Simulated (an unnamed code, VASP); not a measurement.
**One calculation of Fe, two programs**

```
CELL_PARAMETERS angstrom
-1.43900 1.43900 1.43900
1.43900 -1.43900 1.43900
1.43900 1.43900 -1.43900
ATOMIC_POSITIONS crystal
Fe 0.00000 0.00000 0.00000
```

Alike in both runs: task electric field gradients; functional PBE; k mesh 20 × 20 × 20; occupations fermi-dirac, width 0.05 eV; collinear spin.

|  | VASP | unnamed code |
| --- | --- | --- |
| version | VASP 6.6.1 | unnamed code |
| potentials or method | VASP PAW PBE potentials, release 64 (Fe) | PAW with the unnamed code's default frozen-core files, scalar-relativistic |
| plane-wave cutoff (eV) | 520 | 420 |
| valence electrons in the cell | 8 | 16 |

The unnamed code gave:

* pressure (GPa): -8.3
* net moment per atom (μB): 2.25
* size of the moment on the site where the two differ most (μB): 2.30

Problem. What did VASP give for the same quantities?

Solution. Pressure (GPa): -8.1; net moment per atom (μB): 2.27; size of the moment on the site where the two differ most (μB): 2.28.

Site moments also hang on the region over which each program counts them. VASP's potentials hold 8 valence electrons a cell and the unnamed code's 16, so a difference there can come from the potentials and not from the codes.
